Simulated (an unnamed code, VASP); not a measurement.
C: VASP beside the unnamed code

The input INCAR:

```
PREC     = Accurate       # precision mode
ENCUT    = 520            # plane-wave cutoff, eV
EDIFF    = 1E-6           # SCF threshold, eV
ISMEAR   = 0              # smearing method
SIGMA    = 0.15           # smearing width, eV
LREAL    = False          # projectors in reciprocal space
LASPH    = True           # aspherical terms in the spheres
NELM     = 100            # most SCF steps
ALGO     = Normal         # electronic algorithm
ISIF     = 2              # what is computed and relaxed
LWAVE    = False          # write WAVECAR
LCHARG   = True           # write CHGCAR
GGA      = PE             # functional
IVDW     = 12             # dispersion correction
LELF     = True           # ELF
LVHAR    = True         
NBANDS   = 16             # bands
```

The input KPOINTS:

```
regular mesh
0
Gamma
  22 22 8
```

POSCAR

```
C
1.0
    1.2327689981     -2.1021339249      0.0000000000
    1.2327689981      2.1021339249      0.0000000000
    0.0000000000      0.0000000000      6.7989836842
C
4
Direct
    0.0833101797      0.9166898203      0.7500000000
    0.5833101797      0.4166898203      0.2500000000
    0.9166898203      0.0833101797      0.2500000000
    0.4166898203      0.5833101797      0.7500000000
```

Input for the unnamed code:

```yaml
crystal:
  lattice:
    - [1.2327689981, -2.1021339249, 0.0]
    - [1.2327689981, 2.1021339249, 0.0]
    - [0.0, 0.0, 6.7989836842]
  atoms:
    - { symbol: C, position: [0.0833101797, 0.9166898203, 0.75] }
    - { symbol: C, position: [0.5833101797, 0.4166898203, 0.25] }
    - { symbol: C, position: [0.9166898203, 0.0833101797, 0.25] }
    - { symbol: C, position: [0.4166898203, 0.5833101797, 0.75] }
basis:
  ecutwfc: 420
kpoints:
  mp_grid: { grid: [22, 22, 8] }
hamiltonian:
  xc: pbe
  dispersion: d3bj
scf:
  occupations: { method: gaussian, width: 0.15 }
output:
  forces: true
  stress: true
  eigenvalues: true
```

Change from the starting cell: strain -0.0150 x Voigt [0, 1, 0, 0, 0, 0], atoms carried along.

Alike in both runs: task single point; functional PBE; dispersion D3(BJ); k mesh 22 × 22 × 8; occupations gaussian, width 0.15 eV; no spin polarisation.

|  | VASP | unnamed code |
| --- | --- | --- |
| version | VASP 6.6.1 | unnamed code |
| potentials or method | VASP PAW PBE potentials, release 64 (C) | scalar-relativistic, plane waves, PAW |
| plane-wave cutoff (eV) | 520 | 420 |
| valence electrons in the cell | 16 | 16 |

```csv
,VASP,unnamed code,unnamed code less VASP
gap on the k mesh at the Fermi level (eV),none,none,-
pressure (GPa),7.3,6.8,-0.45
"traceless stress, the component that is largest in VASP (GPa)",10.85,10.56,-0.290
rms of the force components (eV/Å),0.117,0.115,-0.0015
```

Atom by atom the forces differ by 0.002 eV/Å (rms over components). A gap of «none» marks a metal or a gap that the smearing closes.

Cost of the runs:

|  | VASP | unnamed code |
| --- | --- | --- |
| wall time | not given | 7.9 s |
| run on | 1 core | 1 thread |
| processor | AMD EPYC 7R13 | AMD EPYC 9R45 (Zen 5) |
| launch command | `mpirun -np 1 vasp_std > vasp.out` | `dft run input.yaml --threads 1 --pin off --max-ram 2560MiB --backend cpu --events-out ev --progress --plain --runs-dir out` |

Each time is that of a single run on a host shared with other jobs, which can slow it. A time includes anything else that the run computed. The unnamed code was a development build.
